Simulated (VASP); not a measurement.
# B2Pd (P6/mmm) in VASP: notebook

Runs on B2Pd. Level: PBE. Tasks: single point, relaxation of cell and atoms.

Everything below comes from runs of VASP 6.6.1. Logs are shortened: lines on timing, memory, paths and dates and some standing lists are left out, and cuts for length are marked.

**1. The cell of the first run**

Symmetry: P6/mmm, No. 191, hexagonal system. The conventional cell has a = 2.887 Å, b = 2.887 Å, c = 3.897 Å, α = 90.00°, β = 90.00°, γ = 120.00°. Within 2.2 Å of B (site symmetry -6m2) lie 3 B at 1.67 Å and 3 Pd at 1.67 Å. Within 2.2 Å of Pd (site symmetry 6/mmm) lie 6 B at 1.67 Å.

The cell was generated, and may not be a known phase.

**2. Single point, PBE**

Contents of INCAR:

```
SYSTEM = B2Pd
  ALGO = Normal
  EDIFF = 1E-6
  ENCUT = 500
  GGA = PE
  GGA_COMPAT = .FALSE.
  ISIF = 2
  ISMEAR = 0
  LASPH = .TRUE.
  LCHARG = .TRUE.
  LELF = .TRUE.
  LREAL = .FALSE.
  LVHAR = .TRUE.
  LWAVE = .FALSE.
  NBANDS = 15
  NELM = 120
  PREC = Accurate
  SIGMA = 0.1
```

Contents of KPOINTS:

```
k-points
0
G
  6 6 4
  0 0 0
```

Contents of POSCAR:

```
B2Pd
1.0
    2.8867452100      0.0000000000      0.0000000000
   -1.4433726100      2.4999946900      0.0000000000
    0.0000000000      0.0000000000      3.8966423700
B Pd
2 1
Direct
    0.3333333300      0.6666666700      0.5000000000
    0.6666666700      0.3333333300      0.5000000000
    0.0000000000      0.0000000000      0.5000000000
```

Potentials or basis: VASP PAW PBE potentials, release 64 (B, Pd).

Launch:

```console
> cat potpaw_PBE.64/B/POTCAR potpaw_PBE.64/Pd/POTCAR > POTCAR
> mpirun -np 1 vasp_std > vasp.out
```

OUTCAR:

```text
SYSTEM = B2Pd
   EDIFF = 1E-6
   ENCUT = 500
   GGA = PE
   ISIF = 2
   ISMEAR = 0
   LASPH = .TRUE.
   LREAL = .FALSE.
   NELM = 120
   PREC = Accurate

 ion  position               nearest neighbor table
   1  0.333  0.667  0.500-   2 1.67   3 1.67   2 1.67   3 1.67   3 1.67   2 1.67
   2  0.667  0.333  0.500-   1 1.67   3 1.67   1 1.67   3 1.67   3 1.67   1 1.67
   3  0.000  0.000  0.500-   1 1.67   2 1.67   2 1.67   1 1.67   2 1.67   1 1.67

  LATTYP: Found a hexagonal cell.
 ALAT       =     2.8867452100
 C/A-ratio  =     1.3498393819

  Lattice vectors:

 A1 = (   2.8867452100,   0.0000000000,   0.0000000000)
 A2 = (  -1.4433726100,   2.4999946900,   0.0000000000)
 A3 = (   0.0000000000,   0.0000000000,   3.8966423700)

Analysis of symmetry for initial positions (statically):
=====================================================================
 Subroutine PRICEL returns:
 Original cell was already a primitive cell.

 Routine SETGRP: Setting up the symmetry group for a
 hexagonal supercell.

 Subroutine GETGRP returns: Found 24 space group operations
 (whereof 24 operations were pure point group operations)
 out of a pool of 24 trial point group operations.

The static configuration has the point symmetry D_6h.

Analysis of symmetry for dynamics (positions and initial velocities):
=====================================================================
 Subroutine PRICEL returns:
 Original cell was already a primitive cell.

 Routine SETGRP: Setting up the symmetry group for a
 hexagonal supercell.

 Subroutine GETGRP returns: Found 24 space group operations
 (whereof 24 operations were pure point group operations)
 out of a pool of 24 trial point group operations.

The dynamic configuration has the point symmetry D_6h.

 Subroutine INISYM returns: Found 24 space group operations
 (whereof 24 operations are pure point group operations),
 and found     1 'primitive' translations

----------------------------------------------------------------------------------------

                                     Primitive cell

  volume of cell :      28.1215

  direct lattice vectors                    reciprocal lattice vectors
     2.886745210  0.000000000  0.000000000     0.346410898  0.200000425  0.000000000
    -1.443372610  2.499994690  0.000000000     0.000000000  0.400000850  0.000000000
     0.000000000  0.000000000  3.896642370     0.000000000  0.000000000  0.256631198

  length of vectors
     2.886745210  2.886745216  3.896642370     0.400000850  0.400000850  0.256631198

  position of ions in fractional coordinates (direct lattice)
     0.333333330  0.666666670  0.500000000
     0.666666670  0.333333330  0.500000000
     0.000000000  0.000000000  0.500000000

  ion indices of the primitive-cell ions
   primitive index   ion index
                 1           1
                 2           2
                 3           3

----------------------------------------------------------------------------------------

 KPOINTS: k-points

Automatic generation of k-mesh.
 Grid dimensions read from file:
 generate k-points for:    6    6    4

 Generating k-lattice:

  Cartesian coordinates                     Fractional coordinates (reciprocal lattice)
     0.057735150  0.033333404  0.000000000     0.166666667  0.000000000  0.000000000
     0.000000000  0.066666808  0.000000000     0.000000000  0.166666667  0.000000000
     0.000000000  0.000000000  0.064157800     0.000000000  0.000000000  0.250000000

  Length of vectors
     0.066666808  0.066666808  0.064157800

  Shift w.r.t. Gamma in fractional coordinates (k-lattice)
     0.000000000  0.000000000  0.000000000

 Subroutine IBZKPT returns following result:
 ===========================================

 Found     21 irreducible k-points:

 Following reciprocal coordinates:
            Coordinates               Weight
  0.000000  0.000000  0.000000      1.000000
  0.166667 -0.000000  0.000000      6.000000
  0.333333 -0.000000  0.000000      6.000000
  0.500000 -0.000000  0.000000      3.000000
  0.166667  0.166667  0.000000      6.000000
  0.333333  0.166667  0.000000     12.000000
[... 13 lines left out ...]
  0.333333  0.166667  0.500000     12.000000
  0.333333  0.333333  0.500000      2.000000
   k-points           NKPTS =     21   k-points in BZ     NKDIM =     21   number of bands    NBANDS=     15
   number of dos      NEDOS =    301   number of ions     NIONS =      3
   total plane-waves  NPLWV =  16128
   dimension x,y,z NGX =    24 NGY =   24 NGZ =   28
   dimension x,y,z NGXF=    48 NGYF=   48 NGZF=   56
   ions per type =               2   1
   NGX,Y,Z   is equivalent  to a cutoff of  13.82, 13.82, 11.95 a.u.
   NGXF,Y,Z  is equivalent  to a cutoff of  27.64, 27.64, 23.89 a.u.
 SYSTEM =  B2Pd
   PREC   = accura    normal or accurate (medium, high low for compatibility)
   ISTART =      0    job   : 0-new  1-cont  2-samecut
   ICHARG =      2    charge: 1-file 2-atom 10-const
   ISPIN  =      1    spin polarized calculation?
   LNONCOLLINEAR =      F non collinear calculations
   LSORBIT =      F    spin-orbit coupling
   LASPH  =      T    aspherical Exc in radial PAW
   ENCUT  =  500.0 eV  36.75 Ry    6.06 a.u.   5.26  5.26  7.10*2*pi/ulx,y,z
   NELM   =    120;   NELMIN=  2; NELMDL= -5     # of ELM steps
   EDIFF  = 0.1E-05   stopping-criterion for ELM
   LREAL  =      F    real-space projection
   EDIFFG = 0.1E-04   stopping-criterion for IOM
   NSW    =      0    number of steps for IOM
   IBRION =     -1    ionic relax: 0-MD 1-quasi-New 2-CG
   NFREE  =      0    steps in history (QN), initial steepest desc. (CG)
   ISIF   =      2    stress and relaxation
   ISYM   =      2    0-nonsym 1-usesym 2-fastsym
   POTIM  = 0.5000    time-step for ionic-motion
   TEBEG  =    0.0;   TEEND  =   0.0 temperature during run
   PSTRESS=    0.0 pullay stress
   NELECT =      16.0000    total number of electrons
   NUPDOWN=      -1.0000    fix difference up-down
   EMIN   =  10.00;   EMAX   =-10.00  energy-range for DOS
   EFERMI =   0.00;   METHOD = LEGACY
   ISMEAR =     0;   SIGMA  =   0.10  broadening in eV -4-tet -1-fermi 0-gaus
   EFERMI_NEDOS =   21; number of points for ismear=-14 and -15
   IALGO  =     38    algorithm
   IMIX   =      4    mixing-type and parameters
     AMIX     =   0.40;   BMIX     =  1.00
     AMIX_MAG =   1.60;   BMIX_MAG =  1.00
  volume/ion in A,a.u.               =       9.37        63.26
  Fermi-wavevector in a.u.,A,eV,Ry     =   1.356549  2.563506 25.037781  1.840225
  Thomas-Fermi vector in A             =   2.483543
   LORBIT       =      0    0 simple, 1 ext, 2 COOP (PROOUT), +10 PAW based schemes
   GGA     = PE    functional components
   LHFCALC =     F    Hartree Fock is set to
   AEXX    =    0.0000 exact exchange contribution
   IVDW    =     0    specifies the selected vdW correction
   LEPSILON=     F    determine dielectric tensor
   LRPA    =     F    only Hartree local field effects (RPA)
 non-spin polarized calculation
 Gauss-broadening in eV      SIGMA  =   0.10
  energy-cutoff  :      500.00
  volume of cell :       28.12
 maximum number of plane-waves:       724
 NGX is ok and might be reduce to    24

 number of electron      16.0000001 magnetization

 Free energy of the ion-electron system (eV)
  ---------------------------------------------------
  ext. energy  EPLUGINS =         0.00000000
  ---------------------------------------------------
  free energy    TOTEN  =        -2.42661926 eV

  energy without entropy =       -2.42209220  energy(sigma->0) =       -2.42435573

 E-fermi :   9.3229     XC(G=0): -11.5647

 val. band max:        9.2880175989   @ k =   0.3333  -0.0000   0.0000
 cond. band min:       9.3258768014   @ k =   0.5000  -0.0000   0.2500
 fundamental gap:      0.0378592025
 Fermi energy:         9.3229131534

 k-point     1 :       0.0000    0.0000    0.0000
  band No.  band energies     occupation
      1      -6.5868      2.00000
      2      -4.7251      2.00000
      3      -4.7251      2.00000
      4       2.9257      2.00000
      5       3.5553      2.00000
      6       3.7080      2.00000
      7       3.7081      2.00000
      8      15.7927      0.00000
      9      16.4186      0.00000
     10      17.9851      0.00000
     11      17.9851      0.00000
     12      18.0100      0.00000
     13      20.0075      0.00000
     14      20.0075      0.00000
     15      25.9230      0.00000

 k-point     2 :       0.1667   -0.0000    0.0000
  band No.  band energies     occupation
      1      -6.0183      2.00000
      2      -4.3776      2.00000
      3      -3.8843      2.00000
      4       1.3495      2.00000
      5       3.1201      2.00000
      6       3.5611      2.00000
      7       6.6118      2.00000
      8      13.1426      0.00000
      9      13.5513      0.00000
     10      15.9517      0.00000
     11      15.9874      0.00000
     12      16.9550      0.00000
     13      22.8463      0.00000
     14      23.7380      0.00000
     15      25.9799      0.00000

 k-point     3 :       0.3333   -0.0000    0.0000
  band No.  band energies     occupation
      1      -5.3360      2.00000
      2      -2.5591      2.00000
      3      -1.5069      2.00000
      4      -0.0205      2.00000
      5       3.2535      2.00000
      6       3.2812      2.00000
      7       8.0683      2.00000
      8       8.2075      2.00000
      9       9.2880      1.37834
     10      14.3384      0.00000
     11      16.0580      0.00000
     12      18.4068      0.00000
     13      22.2179      0.00000
     14      23.9682      0.00000
     15      24.3066      0.00000
[... 289 lines left out ...]
 k-point    20 :       0.3333    0.1667    0.5000
  band No.  band energies     occupation
      1      -4.3198      2.00000
      2      -2.0112      2.00000
      3      -0.4114      2.00000
      4       1.3092      2.00000
      5       1.9035      2.00000
      6       2.1163      2.00000
      7       6.3219      2.00000
      8       7.3252      2.00000
      9       9.8413      0.00000
     10      13.0722      0.00000
     11      16.7738      0.00000
     12      20.6762      0.00000
     13      21.5369      0.00000
     14      22.7629      0.00000
     15      24.5346      0.00000

 k-point    21 :       0.3333    0.3333    0.5000
  band No.  band energies     occupation
      1      -2.0886      2.00000
      2      -2.0886      2.00000
      3      -1.2890      2.00000
      4       0.5009      2.00000
      5       0.5009      2.00000
      6       4.6309      2.00000
      7       4.6309      2.00000
      8       6.5034      2.00000
      9      12.9960      0.00000
     10      12.9960      0.00000
     11      13.8889      0.00000
     12      23.0206      0.00000
     13      23.0206      0.00000
     14      23.0278      0.00000
     15      23.0278      0.00000

------------------------ aborting loop because EDIFF is reached ----------------------------------------

  FORCE on cell =-STRESS in cart. coord.  units (eV):
  Direction    XX          YY          ZZ          XY          YZ          ZX
  --------------------------------------------------------------------------------------
  -------------------------------------------------------------------------------------
  Total       74.5979210     74.5979212      0.7454080     -0.0000001      0.0000000      0.0000000
  in kB     4250.1006767   4250.1006899     42.4684608     -0.0000085      0.0000000      0.0000000
  external PRESSURE =    2847.5566091 kB  Pullay stress =       0.0000000 kB

 VOLUME and BASIS-vectors are now :
 -----------------------------------------------------------------------------
  energy-cutoff  :      500.00
  volume of cell :       28.12
      direct lattice vectors                 reciprocal lattice vectors
     2.886745210  0.000000000  0.000000000     0.346410898  0.200000425  0.000000000
    -1.443372610  2.499994690  0.000000000     0.000000000  0.400000850  0.000000000
     0.000000000  0.000000000  3.896642370     0.000000000  0.000000000  0.256631198

 POSITION                                       TOTAL-FORCE (eV/Angst)
 -----------------------------------------------------------------------------------
     -0.00000      1.66666      1.94832         0.000000     -0.000000     -0.000000
      1.44337      0.83333      1.94832        -0.000000      0.000000      0.000000
      0.00000      0.00000      1.94832         0.000000      0.000000      0.000000
 -----------------------------------------------------------------------------------
    total drift:                               -0.000000     -0.000000      0.000000

  FREE ENERGIE OF THE ION-ELECTRON SYSTEM (eV)
  ---------------------------------------------------
  free  energy   TOTEN  =        -2.4266192594 eV

  energy  without entropy=       -2.4220921967  energy(sigma->0) =       -2.42435573
```

It took 14 s on 1 thread of Intel Xeon 8481C, shared host; peak memory 0.14 GiB.

Results:

| Property | Result |
| --- | --- |
| Free energy | -2.4266 eV |
| Pressure | 284.8 GPa |
| Band gap on the k mesh | zero (bands 8 and 9 overlap by 7.30 eV) |

Stress tensor (GPa, compression positive):
```
425.01   0.00   0.00
  0.00 425.01   0.00
  0.00   0.00   4.25
```

Levels at points of the mesh, in eV from the Fermi level:
| k point | band 4 | band 5 | band 6 | band 7 | band 8 | band 9 | band 10 | band 11 | band 12 | band 13 |
| --- | --- | --- | --- | --- | --- | --- | --- | --- | --- | --- |
| (0.00, 0.00, 0.00) | -6.40 | -5.77 | -5.61 | -5.61 | 6.47 | 7.10 | 8.66 | 8.66 | 8.69 | 10.68 |
| (0.50, 0.00, 0.00) | -8.34 | -7.46 | -6.18 | -4.65 | -3.20 | 0.59 | 5.60 | 6.67 | 10.16 | 12.49 |
| (0.00, 0.00, 0.50) | -7.34 | -5.66 | -5.66 | -4.82 | 6.07 | 7.35 | 8.29 | 8.82 | 8.82 | 10.76 |
| (0.50, 0.00, 0.50) | -8.34 | -7.39 | -6.25 | -4.61 | -2.07 | -0.83 | 4.12 | 7.63 | 11.44 | 12.80 |

Caveat: the k points lie up to 0.42 Å⁻¹ apart, too coarse for converged energies and pressures of a metal.

**3. Relaxation of cell and atoms, PBE**

This run uses another cell than the first one, of 14.13 Å³/atom.

Contents of INCAR:

```
PREC = Accurate ; ENCUT = 500
EDIFF = 1E-7 ; ISMEAR = 0
SIGMA = 0.1 ; LREAL = F
LASPH = T ; NELM = 120
ALGO = Normal ; ISIF = 3
LWAVE = F ; LCHARG = F
GGA = PE ; IBRION = 2
NSW = 90 ; EDIFFG = -0.04
GGA_COMPAT = F ; NELMIN = 4
```

Contents of KPOINTS:

```
regular mesh
0
Gamma
  6 6 6
```

Contents of POSCAR:

```
B2Pd
1.0
    3.6190085190      0.0000000000      0.0000000000
   -1.8095042595      3.1341533139      0.0000000000
    0.0000000000      0.0000000000      3.7369952926
B Pd
2 1
Direct
    0.3333333333      0.6666666667      0.5000000000
    0.6666666667      0.3333333333      0.5000000000
    0.0000000000      0.0000000000      0.5000000000
```

Potentials or basis: VASP PAW PBE potentials, release 64 (B, Pd).

Launch:

```console
> cat potpaw_PBE.64/B/POTCAR potpaw_PBE.64/Pd/POTCAR > POTCAR
> mpirun -np 1 vasp_std > vasp.out
```

OUTCAR:

```text
PREC = Accurate
   ENCUT = 500
   EDIFF = 1E-7
   ISMEAR = 0
   LREAL = F
   LASPH = T
   NELM = 120
   ISIF = 3
   GGA = PE
   IBRION = 2
   NSW = 90
   EDIFFG = -0.04
   NELMIN = 4

 ion  position               nearest neighbor table
   1  0.333  0.667  0.500-   2 2.09   3 2.09   2 2.09   3 2.09   3 2.09   2 2.09
   2  0.667  0.333  0.500-   1 2.09   3 2.09   1 2.09   3 2.09   3 2.09   1 2.09
   3  0.000  0.000  0.500-   1 2.09   2 2.09   1 2.09   2 2.09   2 2.09   1 2.09

  LATTYP: Found a hexagonal cell.
 ALAT       =     3.6190085190
 C/A-ratio  =     1.0326019607

  Lattice vectors:

 A1 = (   3.6190085190,   0.0000000000,   0.0000000000)
 A2 = (  -1.8095042595,   3.1341533139,   0.0000000000)
 A3 = (   0.0000000000,   0.0000000000,   3.7369952926)

Analysis of symmetry for initial positions (statically):
=====================================================================
 Subroutine PRICEL returns:
 Original cell was already a primitive cell.

 Routine SETGRP: Setting up the symmetry group for a
 hexagonal supercell.

[... 184 lines left out ...]
      6       1.5180      2.00000
      7       3.2367      2.00000
      8       6.4496      0.00000
      9       8.2910      0.00000
     10       8.2910      0.00000
     11       9.2401      0.00000
     12       9.2401      0.00000
[... 331 lines left out ...]
 k-point    24 :       0.3333    0.0000    0.5000
  band No.  band energies     occupation
      1      -5.1212      2.00000
      2      -2.9860      2.00000
      3      -1.1238      2.00000
      4      -0.4098      2.00000
      5       1.2081      2.00000
      6       1.4257      2.00000
      7       3.4214      2.00000
      8       3.7520      2.00000
      9       3.8528      2.00000
     10       7.3226      0.00000
     11       9.1318      0.00000
     12      11.5786      0.00000

 [... further k-points ...]

------------------------ aborting loop because EDIFF is reached ----------------------------------------

  FORCE on cell =-STRESS in cart. coord.  units (eV):
  Direction    XX          YY          ZZ          XY          YZ          ZX
  --------------------------------------------------------------------------------------
  -------------------------------------------------------------------------------------
  Total        0.0790046      0.0790046     -0.1057591     -0.0000000     -0.0000000     -0.0000000
  in kB        2.9862814      2.9862814     -3.9975704     -0.0000000     -0.0000000     -0.0000000
  external PRESSURE =       0.6583308 kB  Pullay stress =       0.0000000 kB

 VOLUME and BASIS-vectors are now :
 -----------------------------------------------------------------------------
  energy-cutoff  :      500.00
  volume of cell :       42.39
      direct lattice vectors                 reciprocal lattice vectors
     3.619008519  0.000000000  0.000000000     0.276318775  0.159532719  0.000000000
    -1.809504259  3.134153314  0.000000000     0.000000000  0.319065438  0.000000000
     0.000000000  0.000000000  3.736995293     0.000000000  0.000000000  0.267594664

 POSITION                                       TOTAL-FORCE (eV/Angst)
 -----------------------------------------------------------------------------------
     -0.00000      2.08944      1.86850         0.000000     -0.000000      0.000000
      1.80950      1.04472      1.86850        -0.000000      0.000000     -0.000000
      0.00000      0.00000      1.86850         0.000000      0.000000     -0.000000
 -----------------------------------------------------------------------------------
    total drift:                               -0.000000     -0.000000     -0.000000

  FREE ENERGIE OF THE ION-ELECTRON SYSTEM (eV)
  ---------------------------------------------------
  free  energy   TOTEN  =       -16.3726755379 eV

  energy  without entropy=      -16.3695278636  energy(sigma->0) =      -16.37110170

 reached required accuracy - stopping structural energy minimisation
```

CONTCAR:

```text
B2Pd
   1.00000000000000
     3.6190085189999999    0.0000000000000000    0.0000000000000000
    -1.8095042594999999    3.1341533139000002    0.0000000000000000
     0.0000000000000000    0.0000000000000000    3.7369952926000001
  B               Pd
     2     1
Direct
     0.3333333332999970    0.6666666667000030    0.5000000000000000
     0.6666666667000030    0.3333333332999970    0.5000000000000000
     0.0000000000000000    0.0000000000000000    0.5000000000000000

  0.00000000E+00  0.00000000E+00  0.00000000E+00
  0.00000000E+00  0.00000000E+00  0.00000000E+00
  0.00000000E+00  0.00000000E+00  0.00000000E+00
```

It took 15 s on 1 thread of Intel Xeon 8481C, shared host; peak memory 0.16 GiB.

What came out:

```
Free energy             : -16.3727 eV
Pressure after relaxing : 0.1 GPa
Band gap on the k mesh  : zero (bands 8 and 9 overlap by 3.03 eV)
```

Final structure:
```
CELL_PARAMETERS angstrom
3.61901 0.00000 0.00000
-1.80950 3.13415 0.00000
0.00000 0.00000 3.73700
ATOMIC_POSITIONS crystal
B 0.33333 0.66667 0.50000
B 0.66667 0.33333 0.50000
Pd 0.00000 0.00000 0.50000
```

Levels at points of the mesh, in eV from the Fermi level:
```
           k point  band 6  band 7  band 8  band 9  band 10  band 11
(0.00, 0.00, 0.00)   -3.51   -1.79    1.42    3.26     3.26     4.21
(0.50, 0.00, 0.00)   -3.65   -3.50   -2.99    2.12     3.00     4.36
(0.00, 0.00, 0.50)   -3.67   -2.43    1.85    3.58     3.58     4.34
(0.50, 0.00, 0.50)   -3.87   -3.29   -1.57   -0.21     1.52     5.13
```

[end of part 1 of 2]

The gap in the log of VASP goes by the Fermi energy; the results here count the filled bands.